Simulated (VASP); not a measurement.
The system is Nb.

```
CELL_PARAMETERS angstrom
1.66957 -2.31257 0.00000
1.66957 2.31257 0.00000
-1.47068 0.00000 2.34443
ATOMIC_POSITIONS crystal
Nb 0.50000 0.50000 0.50000
```

The cell was generated, and may not be a known phase.

| Quantity | Value |
| --- | --- |
| Program | VASP 6.6.1 |
| Task | relaxation of cell and atoms |
| Functional | PBE |
| Potentials or basis | VASP PAW PBE potentials, release 64 (Nb_sv) |
| Cutoff | 600 eV |
| k mesh | 8 × 8 × 8 |
| Occupations | gaussian, width 0.1 eV |
| Spin | no spin polarisation |

At the start: pressure 0.5 GPa; volume 18.10 Å³/atom.

**Question.** How do energy, volume and symmetry change on relaxing?

**Answer.** Over 8 steps the energy falls by 17.9 meV/atom and the volume is 18.14 Å³/atom (+0.2 %); space group R-3m (No. 166, to 0.1 Å) before, Im-3m (No. 229, to 0.1 Å).

Step by step:
```
step  energy change (eV)  largest force (eV/Å)  pressure (GPa)  volume (Å³)
   1              0.0000                0.0000            0.49        18.10
   2             -0.0124                0.0000           -0.97        18.24
   3             -0.0152                0.0000           -1.66        18.32
   4             -0.0156                0.0000           -1.87        18.34
   5             -0.0126                0.0000            4.01        17.76
   6             -0.0173                0.0000            0.22        18.12
   7             -0.0178                0.0000            0.18        18.13
   8             -0.0179                0.0000            0.13        18.14
```

Final structure:
```
Nb
1.0
     1.65339   -2.34403   -0.06957
     1.65339    2.34403   -0.06957
    -1.55470    0.00000    2.40530
Nb
1
Direct
  0.50000 0.50000 0.50000
```

The PBE cell relaxation behind this needed 61 s of wall time on one MPI rank of Intel Xeon Platinum 8488C (Sapphire Rapids). Launch command: `mpirun -np 1 vasp_std > vasp.out`. The host was shared with other jobs.
